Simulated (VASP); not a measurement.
A run of VASP 6.6.1 is set up as follows.

The input INCAR:

```
  ALGO = Normal
  EDIFF = 1E-6
  ENCUT = 600
  GGA = PE
  GGA_COMPAT = F
  ISIF = 2
  ISMEAR = -1
  LASPH = T
  LCHARG = T
  LELF = T
  LREAL = F
  LVHAR = T
  LWAVE = F
  NBANDS = 26
  NELM = 120
  PREC = Accurate
  SIGMA = 0.02
```

Contents of KPOINTS:

```
k-points
0
Gamma
  11 11 6
```

POSCAR

```
ZnO
1.0
    3.1830671017      0.0000000000      0.0000000000
   -1.5915335508      2.7566169720      0.0000000000
    0.0000000000      0.0000000000      5.0975701925
Zn O
2 2
Direct
    0.3333333333      0.6666666667      0.0004799578
    0.6666666667      0.3333333333      0.5004799578
    0.3333333333      0.6666666667      0.3816200422
    0.6666666667      0.3333333333      0.8816200422
```

Potentials or basis: VASP PAW PBE potentials, release 64 (Zn, O).

Run with:

```console
$ cat potpaw_PBE.64/Zn/POTCAR potpaw_PBE.64/O/POTCAR > POTCAR
$ mpirun -np 1 vasp_std > vasp.out
```

(1) Estimate the band gap on the k mesh.

(2) Predict the pressure.

(3) Estimate the largest force.

Results:

(1) 0.88 eV.

(2) 16.8 GPa.

(3) 0.007 eV/Å.

Caveat: the cell stands under pressure.

Cost: the PBE single point behind this (4 atoms in its input) needed 2.2 min on one MPI rank of AMD EPYC 7R43 (Zen 3). The host was shared with other jobs, which can slow a run.
